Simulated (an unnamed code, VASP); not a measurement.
PtSe: VASP beside the unnamed code

Contents of INCAR:

```
  PREC = Accurate
  ENCUT = 520
  EDIFF = 1E-6
  ISMEAR = 0
  SIGMA = 0.05
  LREAL = False
  LASPH = True
  NELM = 150
  ALGO = Normal
  ISIF = 2
  LWAVE = False
  LCHARG = False
  ISPIN = 2
  MAGMOM = 0.05 0
  LORBIT = 11
  LMAXMIX = 4
  GGA = PS
  NBANDS = 19
```

KPOINTS

```
regular mesh
0
Gamma
  10 10 10
```

Contents of POSCAR:

```
PtSe
1.0
    0.0000000000      2.6058892385      2.6058892385
    2.6058892385      0.0000000000      2.6058892385
    2.6058892385      2.6058892385      0.0000000000
Pt Se
1 1
Direct
    0.5000000000      0.5000000000      0.5000000000
    0.0095936541      0.0095936541     -0.0095936541
```

Input for the unnamed code:

```yaml
crystal:
  lattice:
    - [0.0, 2.6058892385, 2.6058892385]
    - [2.6058892385, 0.0, 2.6058892385]
    - [2.6058892385, 2.6058892385, 0.0]
  atoms:
    - { symbol: Pt, position: [0.5, 0.5, 0.5], spin: 0.05 }
    - { symbol: Se, position: [0.0095936541, 0.0095936541, -0.0095936541] }
basis:
  ecutwfc: 420
  ecutrho_ratio: 4
kpoints:
  mp_grid: { grid: [10, 10, 10] }
hamiltonian:
  xc: pbesol
scf:
  occupations: { method: gaussian, width: 0.05 }
  lower_state_search: "off"
output:
  forces: true
  stress: true
  eigenvalues: true
  populations: true
  write_density: true
  write_potential: true
  elf: true
  volumetric_format: npy
magnetization:
  spin_polarized: true
checkpoint:
  read: start.run
  write: ck
  compress: false
  write_wavefunctions: false
  write_every: 100000
```

Alike in both runs: task single point; functional PBEsol; k mesh 10 × 10 × 10; occupations gaussian, width 0.05 eV; collinear spin.

|  | VASP | unnamed code |
| --- | --- | --- |
| version | VASP 6.6.1 | unnamed code |
| potentials or method | VASP PAW PBE potentials, release 64 (Pt, Se) | scalar-relativistic, plane waves, PAW |
| plane-wave cutoff (eV) | 520 | 420 |
| valence electrons in the cell | 16 | 34 |

VASP gave:

```
gap on the k mesh at the Fermi level (eV)                     : none
pressure (GPa)                                                : 0.2
traceless stress, the component that is largest in VASP (GPa) : 0.32
rms of the force components (eV/Å)                            : 0.164
net moment per atom (μB)                                      : 0.00
```

Q: Which values does the unnamed code return?

A: gap on the k mesh at the Fermi level (eV): none; pressure (GPa): 0.1; traceless stress, the component that is largest in VASP (GPa): 0.32; rms of the force components (eV/Å): 0.162; net moment per atom (μB): 0.00.

VASP's potentials were made for PBE, not for PBEsol. Atom by atom the forces differ by 0.002 eV/Å (rms over components). A gap of «none» marks a metal or a gap that the smearing closes. VASP's potentials hold 16 valence electrons a cell and the unnamed code's 34, so a difference there can come from the potentials and not from the codes. The unnamed code's warnings: seeded moment not kept.

Spin-orbit coupling is off throughout.

Time and hardware:

- unnamed code: 8.7 s of wall time on 4 threads (processor not recorded), started by `dft run input.yaml --threads 4 --pin off --max-ram 4096MiB --backend cpu --events-out ev --progress --plain --runs-dir out`.

Each run was timed once on a host shared with other jobs, which can slow it. A time includes anything else that the run computed. The unnamed code was a development build.
